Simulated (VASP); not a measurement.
Runs of VASP 6.6.1 on CoGe3. The structure is that of space group Pm-3m (No. 221), or close to it. The cells are those of the table. 

```csv
task,level,cell,k mesh,cutoff (eV),gap on the mesh (eV),pressure (GPa)
single point,PBE,"a = 3.995 Å, 4 atoms",6 × 6 × 6,520,none,(a)
relaxation of cell and atoms,PBE,"relaxed from a = 3.992 Å, 4 atoms",10 × 10 × 10,600,none,-0.1
relaxation of cell and atoms,PBE,"relaxed from a = 3.995 Å, 4 atoms",10 × 10 × 10,600,none,0.0
single point,r2SCAN,"a = 3.992 Å, 4 atoms",10 × 10 × 10,520,none,-3.5
single point,PBE,"a = 3.992 Å, 4 atoms",10 × 10 × 10,520,none,0.1
```

Alike in all rows: potentials or basis VASP PAW PBE potentials, release 64 (Ge_d, Co); no spin polarisation; smearing gaussian 0.1 eV.

Estimate the missing entries.

(a) 0.4.

Caveats: the run has no spin polarisation; the relaxation stopped at its first step, so nothing moved (at least some runs); the cell stands under tension (at least some runs); the PAW data sets were made with another functional, which shifts forces and pressure a little (at least some runs).

A k mesh can miss the band edges, and the runs leave out spin-orbit coupling on Ge.

A gap of «none» marks levels without a gap at the run's occupations.

Wall times with 4 atoms in the input: PBE single point (2 runs), 41 s to 2 min each; PBE cell relaxation (2 runs), 86 s to 2.1 min each; r2SCAN single point, 7 min. They ran on one MPI rank of Intel Xeon 6975P-C (Granite Rapids). Launch command: `mpirun -np 1 vasp_std > vasp.out`. This isn't a like-for-like benchmark. The hosts were shared with other jobs, which can slow a run.
